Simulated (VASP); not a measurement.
SnO2, 12 atoms in the cell. The structure is monoclinic, space group C2 (No. 5). Conventional cell: a = 10.849 Å, b = 6.263 Å, c = 6.263 Å, α = 90.00°, β = 125.26°, γ = 90.00°. Within 2.2 Å of Sn (site symmetry 2) lie 2 O at 1.62 Å. Within 2.8 Å of Sn (site symmetry 2) lie 6 O at 2.08 Å. Within 2.8 Å of Sn (site symmetry 1) lie 6 O at 2.08 Å and 1 Sn at 2.77 Å. O (site symmetry 1) has 3 Sn at 1.62 to 2.08 Å within 2.2 Å. Within 2.9 Å of O (site symmetry 1) lie 3 Sn at 2.08 to 2.84 Å and 3 O at 2.74 Å. O (site symmetry 1) has 3 Sn at 2.08 Å and 3 O at 2.74 Å within 2.8 Å. Within 2.8 Å of O (site symmetry 1) lie 3 Sn at 2.08 to 2.31 Å and 3 O at 2.74 Å.  This cell differs from its parent crystal: atom 1 (Sn) moved by -0.704 Å along [1 0 0] and -0.704 Å along [0 0 1].

- Program: VASP 6.6.1
- Task: single point
- Functional: LDA
- Potentials or basis: VASP PAW LDA potentials, release 64 (Sn_d, O)
- Cutoff: 520 eV
- k mesh: 6 × 6 × 6
- Occupations: gaussian, width 0.05 eV
- Spin: no spin polarisation
- Dipole correction: no
- Further INCAR settings: ALGO = Normal; EDIFF = 1e-07; NBANDS = 64

Potentials or basis: VASP PAW LDA potentials, release 64 (Sn_d, O).

The run is started by

```bash
$ cat potpaw_LDA.64/Sn_d/POTCAR potpaw_LDA.64/O/POTCAR > POTCAR
$ mpirun -np 1 vasp_std > vasp.out
```

Hardware: 1 thread of Oxide Virtual Turin-like Processor, with other jobs on the host.

**Question.** Estimate the wall time of this run.

**Answer.** Run time: 22 min on 1 thread of Oxide Virtual Turin-like Processor (shared host), peak memory 0.58 GiB. Counts: scf iterations 17, k points 68.
